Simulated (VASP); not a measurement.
# BaTiO3 (R3m) in VASP: further runs

BaTiO3 is run at these levels: PBE+U; tasks: single point, relaxation of the atoms.

Everything below comes from runs of VASP 6.6.1. Logs are shortened: lines on timing, memory, paths and dates and some standing lists are left out, and cuts for length are marked.

**1. The cell of the first run**

It takes space group R3m (No. 160, trigonal). Conventional cell: a = 5.978 Å, b = 5.978 Å, c = 7.355 Å, α = 90.00°, β = 90.00°, γ = 120.00°. Within 3.8 Å of Ba (site symmetry 3m) lie 12 O at 2.83 to 3.19 Å and 8 Ti at 3.58 to 3.77 Å. Ti (site symmetry 3m) has 6 O at 1.86 to 2.41 Å within 2.5 Å. Within 2.5 Å of O (site symmetry m) lie 2 Ti at 1.86 to 2.41 Å.

**2. Single point, PBE+U (equal strain along all axes, cell held: +4.5 %, then relaxed in part)**

Input file INCAR:

```
  PREC = Accurate
  ENCUT = 1340
  EDIFF = 1E-6
  ISMEAR = 0
  SIGMA = 0.02
  LREAL = F
  LASPH = T
  NELM = 200
  ALGO = Normal
  ISIF = 2
  LWAVE = F
  LCHARG = T
  LMAXMIX = 4
  LDAU = T
  LDAUTYPE = 2
  LDAUL = -1 2 -1
  LDAUU = 0 4 0
  LDAUJ = 0 0 0
  LDAUPRINT = 1
  GGA = PE
  LELF = T
  LVHAR = T
  NBANDS = 28
  GGA_COMPAT = F
```

Input file KPOINTS:

```
Automatic mesh
0
Gamma
  6 6 6
```

Input file POSCAR:

```
BaTiO3
1.0
    2.9892485377      1.7258434479      2.4517903641
   -2.9892485377      1.7258434479      2.4517903641
    0.0000000000     -3.4516868959      2.4517903640
Ba Ti O
1 1 3
Direct
    0.0139316048      0.0139316048      0.0139316048
    0.5267947097      0.5267947097      0.5267947097
    0.4841135183      0.9621476492      0.4841135183
    0.4841135183      0.4841135183      0.9621476492
    0.9621476492      0.4841135183      0.4841135183
```

Potentials or basis: VASP PAW PBE potentials, release 64 (Ba_sv, Ti_sv, O_h).

Started as:

```bash
cat potpaw_PBE.64/Ba_sv/POTCAR potpaw_PBE.64/Ti_sv/POTCAR potpaw_PBE.64/O_h/POTCAR > POTCAR
mpirun -np 1 vasp_std > vasp.out
```

OUTCAR:

```text
PREC = Accurate
   ENCUT = 1340
   EDIFF = 1E-6
   ISMEAR = 0
   LREAL = F
   LASPH = T
   NELM = 200
   ISIF = 2
   GGA = PE

 ion  position               nearest neighbor table
   1  0.014  0.014  0.014-   3 2.83   5 2.83   4 2.83   4 3.00   4 3.00   3 3.00   5 3.00   3 3.00
                             5 3.00   2 3.58   2 3.63   2 3.63   2 3.63   2 3.70   2 3.70   2 3.70
   2  0.527  0.527  0.527-   3 1.86   5 1.86   4 1.86   1 3.58   1 3.63   1 3.63   1 3.63   1 3.70
                             1 3.70   1 3.70   1 3.77
   3  0.484  0.962  0.484-   2 1.86   1 2.83   1 3.00   1 3.00
   4  0.484  0.484  0.962-   2 1.86   1 2.83   1 3.00   1 3.00
   5  0.962  0.484  0.484-   2 1.86   1 2.83   1 3.00   1 3.00

  LATTYP: Found a trigonal (rhomboedric) cell.
 ALAT       =     4.2338420396
 COS(alpha) =     0.0030239058

  Lattice vectors:

 A1 = (   2.9892485377,   1.7258434479,   2.4517903641)
 A2 = (  -2.9892485377,   1.7258434479,   2.4517903641)
 A3 = (   0.0000000000,  -3.4516868959,   2.4517903640)

Analysis of symmetry for initial positions (statically):
=====================================================================
 Subroutine PRICEL returns:
 Original cell was already a primitive cell.

 Routine SETGRP: Setting up the symmetry group for a
 trigonal (rhombohedral) supercell.

 Subroutine GETGRP returns: Found  6 space group operations
 (whereof  6 operations were pure point group operations)
 out of a pool of 12 trial point group operations.

The static configuration has the point symmetry C_3v.

Analysis of symmetry for dynamics (positions and initial velocities):
=====================================================================
 Subroutine PRICEL returns:
 Original cell was already a primitive cell.

 Routine SETGRP: Setting up the symmetry group for a
 trigonal (rhombohedral) supercell.

 Subroutine GETGRP returns: Found  6 space group operations
 (whereof  6 operations were pure point group operations)
 out of a pool of 12 trial point group operations.

The dynamic configuration has the point symmetry C_3v.

 Subroutine INISYM returns: Found  6 space group operations
 (whereof  6 operations are pure point group operations),
 and found     1 'primitive' translations

----------------------------------------------------------------------------------------

                                     Primitive cell

  volume of cell :      75.8924

  direct lattice vectors                    reciprocal lattice vectors
     2.989248538  1.725843448  2.451790364     0.167266118  0.096571139  0.135955071
    -2.989248538  1.725843448  2.451790364    -0.167266118  0.096571139  0.135955071
     0.000000000 -3.451686896  2.451790364     0.000000000 -0.193142277  0.135955071

  length of vectors
     4.233842040  4.233842040  4.233842040     0.236194243  0.236194243  0.236194243

  position of ions in fractional coordinates (direct lattice)
     0.013931605  0.013931605  0.013931605
     0.526794710  0.526794710  0.526794710
     0.484113518  0.962147649  0.484113518
     0.484113518  0.484113518  0.962147649
     0.962147649  0.484113518  0.484113518

  ion indices of the primitive-cell ions
   primitive index   ion index
                 1           1
                 2           2
                 3           3
                 4           4
                 5           5

----------------------------------------------------------------------------------------

 KPOINTS: Automatic mesh

Automatic generation of k-mesh.
 Grid dimensions read from file:
 generate k-points for:    6    6    6

[... 53 lines left out ...]
 SYSTEM =  unknown system
   PREC   = accura    normal or accurate (medium, high low for compatibility)
   ISTART =      0    job   : 0-new  1-cont  2-samecut
   ICHARG =      2    charge: 1-file 2-atom 10-const
   ISPIN  =      1    spin polarized calculation?
   LNONCOLLINEAR =      F non collinear calculations
   LSORBIT =      F    spin-orbit coupling
   LASPH  =      T    aspherical Exc in radial PAW
   ENCUT  = 1340.0 eV  98.49 Ry    9.92 a.u.  12.64 12.64 12.64*2*pi/ulx,y,z
   NELM   =    200;   NELMIN=  2; NELMDL= -5     # of ELM steps
   EDIFF  = 0.1E-05   stopping-criterion for ELM
   LREAL  =      F    real-space projection
   EDIFFG = 0.1E-04   stopping-criterion for IOM
   NSW    =      0    number of steps for IOM
   IBRION =     -1    ionic relax: 0-MD 1-quasi-New 2-CG
   NFREE  =      0    steps in history (QN), initial steepest desc. (CG)
   ISIF   =      2    stress and relaxation
   ISYM   =      2    0-nonsym 1-usesym 2-fastsym
   POTIM  = 0.5000    time-step for ionic-motion
   TEBEG  =    0.0;   TEEND  =   0.0 temperature during run
   PSTRESS=    0.0 pullay stress
   NELECT =      40.0000    total number of electrons
   NUPDOWN=      -1.0000    fix difference up-down
   EMIN   =  10.00;   EMAX   =-10.00  energy-range for DOS
   EFERMI =   0.00;   METHOD = LEGACY
   ISMEAR =     0;   SIGMA  =   0.02  broadening in eV -4-tet -1-fermi 0-gaus
   EFERMI_NEDOS =   21; number of points for ismear=-14 and -15
   IALGO  =     38    algorithm
   IMIX   =      4    mixing-type and parameters
     AMIX     =   0.40;   BMIX     =  1.00
     AMIX_MAG =   1.60;   BMIX_MAG =  1.00
  volume/ion in A,a.u.               =      15.18       102.43
  Fermi-wavevector in a.u.,A,eV,Ry     =   1.322398  2.498970 23.793001  1.748736
  Thomas-Fermi vector in A             =   2.452082
   LORBIT       =      0    0 simple, 1 ext, 2 COOP (PROOUT), +10 PAW based schemes
 LDA+U is selected, type is set to LDAUTYPE =  2
   angular momentum for each species LDAUL =    -1    2   -1
   U (eV)           for each species LDAUU =   0.0  4.0  0.0
   J (eV)           for each species LDAUJ =   0.0  0.0  0.0
   GGA     = PE    functional components
   LHFCALC =     F    Hartree Fock is set to
   AEXX    =    0.0000 exact exchange contribution
   IVDW    =     0    specifies the selected vdW correction
   LEPSILON=     F    determine dielectric tensor
   LRPA    =     F    only Hartree local field effects (RPA)
 non-spin polarized calculation
 Gauss-broadening in eV      SIGMA  =   0.02
  energy-cutoff  :     1340.00
  volume of cell :       75.89
 maximum number of plane-waves:      8480
 NGX is ok and might be reduce to    54

atom =   2  type =  2  l = 2

 onsite density matrix

spin component  1

  0.1842  0.0000 -0.0000  0.0627 -0.0000
  0.0000  0.1807  0.0000 -0.0000  0.0627
 -0.0000  0.0000  0.1161  0.0000  0.0000
  0.0627 -0.0000  0.0000  0.1807  0.0000
 -0.0000  0.0627  0.0000  0.0000  0.1842

spin component  2

  0.1842  0.0000 -0.0000  0.0627 -0.0000
  0.0000  0.1807  0.0000 -0.0000  0.0627
 -0.0000  0.0000  0.1161  0.0000  0.0000
  0.0627 -0.0000  0.0000  0.1807  0.0000
 -0.0000  0.0627  0.0000  0.0000  0.1842

 occupancies and eigenvectors

  o =  0.1161  v =  0.0000 -0.0000 -1.0000  0.0000  0.0000  0.0000  0.0000  0.0000  0.0000  0.0000      0.0000  0.0000  0.0000  0.0000  0.0000  0.0000  0.0000  0.0000  0.0000  0.0000
  o =  0.1161  v =  0.0000  0.0000  0.0000  0.0000  0.0000  0.0000 -0.0000 -1.0000  0.0000  0.0000      0.0000  0.0000  0.0000  0.0000  0.0000  0.0000  0.0000  0.0000  0.0000  0.0000
  o =  0.1198  v =  0.0000  0.0000  0.0000  0.0000  0.0000 -0.6974  0.0000 -0.0000  0.7167 -0.0000      0.0000  0.0000  0.0000  0.0000  0.0000  0.0000  0.0000  0.0000  0.0000  0.0000
  o =  0.1198  v = -0.6974  0.0000 -0.0000  0.7167 -0.0000  0.0000  0.0000  0.0000  0.0000  0.0000      0.0000  0.0000  0.0000  0.0000  0.0000  0.0000  0.0000  0.0000  0.0000  0.0000
  o =  0.1198  v =  0.0000 -0.7167  0.0000  0.0000  0.6974  0.0000  0.0000  0.0000  0.0000  0.0000      0.0000  0.0000  0.0000  0.0000  0.0000  0.0000  0.0000  0.0000  0.0000  0.0000
  o =  0.1198  v =  0.0000  0.0000  0.0000  0.0000  0.0000  0.0000 -0.7167  0.0000  0.0000  0.6974      0.0000  0.0000  0.0000  0.0000  0.0000  0.0000  0.0000  0.0000  0.0000  0.0000
  o =  0.2451  v =  0.0000  0.6974  0.0000  0.0000  0.7167  0.0000  0.0000  0.0000  0.0000  0.0000      0.0000  0.0000  0.0000  0.0000  0.0000  0.0000  0.0000  0.0000  0.0000  0.0000
  o =  0.2451  v =  0.0000  0.0000  0.0000  0.0000  0.0000  0.0000  0.6974  0.0000  0.0000  0.7167      0.0000  0.0000  0.0000  0.0000  0.0000  0.0000  0.0000  0.0000  0.0000  0.0000
  o =  0.2451  v = -0.7167  0.0000  0.0000 -0.6974  0.0000  0.0000  0.0000  0.0000  0.0000  0.0000      0.0000  0.0000  0.0000  0.0000  0.0000  0.0000  0.0000  0.0000  0.0000  0.0000
  o =  0.2451  v =  0.0000  0.0000  0.0000  0.0000  0.0000 -0.7167  0.0000  0.0000 -0.6974  0.0000      0.0000  0.0000  0.0000  0.0000  0.0000  0.0000  0.0000  0.0000  0.0000  0.0000

 number of electron      40.0000000 magnetization

 Free energy of the ion-electron system (eV)
  ---------------------------------------------------
  ext. energy  EPLUGINS =         0.00000000
  ---------------------------------------------------
  free energy    TOTEN  =       -37.02803631 eV

  energy without entropy =      -37.02803631  energy(sigma->0) =      -37.02803631

 E-fermi :   3.1703     XC(G=0): -10.3398

 val. band max:        2.9250441486   @ k =   0.5000   0.5000   0.5000
 cond. band min:       6.1267833535   @ k =  -0.1667   0.1667   0.0000
 fundamental gap:      3.2017392049
 Fermi energy:         3.1703235145

 k-point     1 :       0.0000    0.0000    0.0000
  band No.  band energies     occupation
      1     -54.4334      2.00000
      2     -30.6827      2.00000
      3     -30.6172      2.00000
      4     -30.6172      2.00000
      5     -22.3485      2.00000
      6     -13.4944      2.00000
[... 733 lines left out ...]
     27      10.2274      0.00000
     28      10.6143      0.00000

 [... further k-points ...]

------------------------ aborting loop because EDIFF is reached ----------------------------------------

  FORCE on cell =-STRESS in cart. coord.  units (eV):
  Direction    XX          YY          ZZ          XY          YZ          ZX
  --------------------------------------------------------------------------------------
  -------------------------------------------------------------------------------------
  Total       -3.0483217     -3.0483217     -2.2253889      0.0000000     -0.0000000      0.0000000
  in kB      -64.3536781    -64.3536781    -46.9805923      0.0000000     -0.0000000      0.0000000
  external PRESSURE =     -58.5626495 kB  Pullay stress =       0.0000000 kB

 VOLUME and BASIS-vectors are now :
 -----------------------------------------------------------------------------
  energy-cutoff  :     1340.00
  volume of cell :       75.89
      direct lattice vectors                 reciprocal lattice vectors
     2.989248538  1.725843448  2.451790364     0.167266118  0.096571139  0.135955071
    -2.989248538  1.725843448  2.451790364    -0.167266118  0.096571139  0.135955071
     0.000000000 -3.451686896  2.451790364     0.000000000 -0.193142277  0.135955071

 POSITION                                       TOTAL-FORCE (eV/Angst)
 -----------------------------------------------------------------------------------
      0.00000     -0.00000      0.10247        -0.000000      0.000000     -0.079885
      0.00000     -0.00000      3.87477        -0.000000      0.000000     -0.806237
     -1.42896      0.82501      4.73287        -0.382148      0.220633      0.295374
      0.00000     -1.65002      4.73287        -0.000000     -0.441267      0.295374
      1.42896      0.82501      4.73287         0.382148      0.220633      0.295374
 -----------------------------------------------------------------------------------
    total drift:                               -0.000000      0.000001      0.001632

  FREE ENERGIE OF THE ION-ELECTRON SYSTEM (eV)
  ---------------------------------------------------
  free  energy   TOTEN  =       -37.0280363103 eV

  energy  without entropy=      -37.0280363103  energy(sigma->0) =      -37.02803631
```

Wall time 3.7 min (1 thread of Intel Xeon 6975P-C (Granite Rapids), shared host); peak memory 0.57 GiB.

What came out:

| Quantity | Value |
| --- | --- |
| Free energy | -37.0280 eV |
| Pressure | -5.9 GPa |
| Largest force | 0.806 eV/Å |
| Band gap on the k mesh | 3.20 eV (least direct gap 3.80 eV) |

Forces in eV/Å, atoms in the order of the input:
```
Ba   0.000  0.000 -0.080
Ti   0.000  0.000 -0.806
O   -0.382  0.221  0.295
O    0.000 -0.441  0.295
O    0.382  0.221  0.295
```

Eigenvalues of the final occupation matrices:
| site | spin | trace | eigenvalues |
| --- | --- | --- | --- |
| site 2 d | 1 | 0.85 | 0.12 0.12 0.12 0.25 0.25 |
| site 2 d | 2 | 0.85 | 0.12 0.12 0.12 0.25 0.25 |

Caveat: the cell differs from its parent crystal (equal strain along all axes, cell held: +4.5 %, then relaxed in part); the cell stands under tension; spin-orbit coupling is left out, which moves the levels of the heavy elements. A k mesh can miss the band edges.

**3. Relaxation of the atoms, PBE+U (equal strain along all axes, cell held: +3.0 %)**

Input file INCAR:

```
SYSTEM = BaTiO3
ALGO     = Normal         ! electronic algorithm
EDIFF    = 1E-6           ! SCF threshold, eV
EDIFFG   = -0.008         ! ionic threshold
ENCUT    = 520            ! plane-wave cutoff, eV
GGA      = PE             ! functional
IBRION   = 2              ! ionic algorithm
ISIF     = 2              ! what is computed and relaxed
ISMEAR   = 0              ! smearing method
LASPH    = .True.         ! aspherical terms in the spheres
LCHARG   = .False.        ! write CHGCAR
LDAU     = .True.         ! DFT+U
LDAUJ    = 0 0 0        
LDAUL    = -1 2 -1        ! shell
LDAUPRINT= 1            
LDAUTYPE = 2            
LDAUU    = 0 4 0          ! U, eV
LMAXMIX  = 4              ! l up to which the mixer works
LREAL    = .False.        ! projectors in reciprocal space
LWAVE    = .False.        ! write WAVECAR
NELM     = 150            ! most SCF steps
NSW      = 60             ! ionic steps
PREC     = Accurate       ! precision mode
SIGMA    = 0.02           ! smearing width, eV
```

Input file KPOINTS:

```
k-points
0
Gamma
  6 6 6
  0 0 0
```

Input file POSCAR:

```
BaTiO3
1.0
    2.9463406640      1.7010705755      2.4165972010
   -2.9463406640      1.7010705755      2.4165972010
    0.0000000000     -3.4021411510      2.4165972009
Ba Ti O
1 1 3
Direct
    0.0050583078      0.0050583078      0.0050583078
    0.5176191851      0.5176191851      0.5176191851
    0.4870314484      0.9743606104      0.4870314484
    0.4870314484      0.4870314484      0.9743606104
    0.9743606104      0.4870314484      0.4870314484
```

Potentials or basis: VASP PAW PBE potentials, release 64 (Ba_sv, Ti_sv, O).

Started as:

```bash
cat potpaw_PBE.64/Ba_sv/POTCAR potpaw_PBE.64/Ti_sv/POTCAR potpaw_PBE.64/O/POTCAR > POTCAR
mpirun -np 1 vasp_std > vasp.out
```

Run time: 2.3 min. Hardware: 1 thread of Intel Xeon Platinum 8259CL at 2.50GHz (Skylake/Cascade Lake), shared host; peak memory 0.21 GiB.

The run converged. Its results:

| Quantity | Value |
| --- | --- |
| Free energy | -37.2003 eV |
| Energy gained by relaxing | 0.4 meV/atom |
| Ionic steps | 8 |
| Pressure after relaxing | -7.2 GPa |
| Band gap on the k mesh | 2.65 eV (least direct gap 3.21 eV) |

Stress tensor (GPa, compression positive):
```
-7.40  0.00  0.00
 0.00 -7.40  0.00
 0.00  0.00 -6.77
```

The path:
```tsv
step	energy change (eV)	largest force (eV/Å)	pressure (GPa)
1	0.0000	0.1765	-6.49
2	-0.0015	0.0686	-6.91
3	-0.0018	0.0288	-7.14
4	-0.0018	0.0292	-7.16
5	-0.0019	0.0251	-7.15
6	-0.0019	0.0183	-7.15
7	-0.0020	0.0087	-7.17
8	-0.0020	0.0008	-7.19
```

Final structure:
```
Ba Ti O
1.0
     2.94634    1.70107    2.41660
    -2.94634    1.70107    2.41660
     0.00000   -3.40214    2.41660
Ba Ti O
1 1 3
Direct
  0.00401 0.00401 0.00401
  0.51556 0.51556 0.51556
  0.48794 0.97565 0.48794
  0.48794 0.48794 0.97565
  0.97565 0.48794 0.48794
```

Levels at points of the mesh, in eV from the valence-band top:
| k point | band 16 | band 17 | band 18 | band 19 | band 20 | band 21 | band 22 | band 23 | band 24 |
| --- | --- | --- | --- | --- | --- | --- | --- | --- | --- |
| (0.00, 0.00, 0.00) | -1.16 | -0.89 | -0.61 | -0.56 | -0.56 | 2.65 | 2.65 | 2.74 | 3.87 |
| (0.50, 0.00, 0.00) | -1.79 | -1.47 | -1.42 | -0.98 | -0.90 | 2.78 | 3.67 | 3.76 | 3.87 |
| (0.50, 0.50, 0.00) | -2.27 | -1.76 | -0.93 | -0.88 | -0.08 | 3.74 | 3.77 | 4.06 | 4.22 |
| (0.50, 0.50, 0.50) | -2.31 | -2.26 | -0.03 | -0.03 | 0.00 | 4.09 | 4.26 | 4.26 | 5.93 |

Eigenvalues of the final occupation matrices:
```
    site  spin  trace               eigenvalues
site 2 d     1   0.79  0.11 0.11 0.11 0.23 0.23
site 2 d     2   0.79  0.11 0.11 0.11 0.23 0.23
```

Caveat: the cell differs from its parent crystal (equal strain along all axes, cell held: +3.0 %); spin-orbit coupling is left out, which moves the levels of the heavy elements. A k mesh can miss the band edges.
